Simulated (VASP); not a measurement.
Input of a VASP 6.6.1 run:

The input INCAR:

```
SYSTEM = MgIF
PREC = Accurate
ENCUT = 520
EDIFF = 1E-6
ISMEAR = 0
SIGMA = 0.01
LREAL = .FALSE.
LASPH = .TRUE.
NELM = 80
ALGO = Normal
ISIF = 2
LWAVE = .FALSE.
LCHARG = .FALSE.
LDIPOL = .TRUE.
IDIPOL = 3
DIPOL = 0.5 0.5 0.308
GGA = CA
NBANDS = 15
```

KPOINTS

```
Automatic mesh
0
G
  12 12 1
  0 0 0
```

The input POSCAR:

```
MgIF
1.0
    3.7136411661      0.0000000000      0.0000000000
   -1.8568205830      3.2161075904      0.0000000000
    0.0000000000      0.0000000000     29.2555049944
Mg F I
1 1 1
Direct
    0.0000000000      0.0000000000      0.3194890885
    0.3333333333      0.6666666667      0.3460913334
    0.6666666667      0.3333333333      0.2573228063
```

Potentials or basis: VASP PAW LDA potentials, release 64 (Mg, F, I).

Launch:

```console
$ cat potpaw_LDA.64/Mg/POTCAR potpaw_LDA.64/F/POTCAR potpaw_LDA.64/I/POTCAR > POTCAR
$ mpirun -np 1 vasp_std > vasp.out
```

(1) Predict the largest force.

(2) What does it give for the band gap on the k mesh?

## Answers

(1) 0.265 eV/Å.

(2) 1.34 eV, direct.

Caveat: spin-orbit coupling is left out, which moves the levels of the heavy elements.

The LDA single point behind this (3 atoms in its input) took 95 s of wall time on one MPI rank of AMD EPYC 9R45 (Zen 5). The host was shared with other jobs, which can slow a run.
